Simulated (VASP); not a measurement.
Input of a VASP 6.6.1 run:

Contents of POSCAR:

```
Sb
1.0
    1.8178250000      3.1485640000      0.0000000000
   -1.8178250000      3.1485640000      0.0000000000
    0.0000000000      0.0000000000      5.9129410000
Sb
2
Direct
    0.3333300000      0.3333400000      0.2500000000
    0.6666600000      0.6666700000      0.7500000000
```

INCAR.step1

```
ALGO = Normal
EDIFF = 1E-5
ENCUT = 550
GGA = PE
GGA_COMPAT = F
ISMEAR = 0
LASPH = T
LCHARG = F
LREAL = F
LWAVE = T
NBANDS = 12
NELM = 120
PREC = Accurate
SIGMA = 0.0727
```

File INCAR.step2:

```
ALGO = Normal
EDIFF = 1E-6
ENCUT = 550
GGA_COMPAT = F
ISIF = 2
ISMEAR = 0
ISTART = 1
LASPH = T
LCHARG = F
LMIXTAU = T
LREAL = F
LWAVE = F
METAGGA = R2SCAN
NBANDS = 12
NELM = 120
PREC = Accurate
SIGMA = 0.0727
```

The input KPOINTS:

```
k-points
0
Gamma
  11 11 6
```

Potentials or basis: VASP PAW PBE potentials, release 64 (Sb).

Launch:

```bash
$ cat potpaw_PBE.64/Sb/POTCAR > POTCAR
$ cp INCAR.step1 INCAR
$ mpirun -np 1 vasp_std > vasp.out
$ cp INCAR.step2 INCAR
$ mpirun -np 1 vasp_std > vasp.out
```

**Question.** What does it give for the pressure?

**Answer.** -8.5 GPa.

**Question.** Estimate the band gap on the k mesh.

**Answer.** Zero (bands 5 and 6 overlap by 5.52 eV).

Stress tensor (GPa, compression positive):
```
-8.86  0.00  0.00
 0.00 -8.86  0.00
 0.00  0.00 -7.86
```

Caveat: the cell stands under tension; the PAW data sets were made with another functional, which shifts forces and pressure a little; spin-orbit coupling is left out, which moves the levels of the heavy elements.

Timing: the r2SCAN single point behind this (2 atoms in its input) took 5 min on one MPI rank of Intel Xeon (Emerald Rapids). The host was shared, so the time is rough.
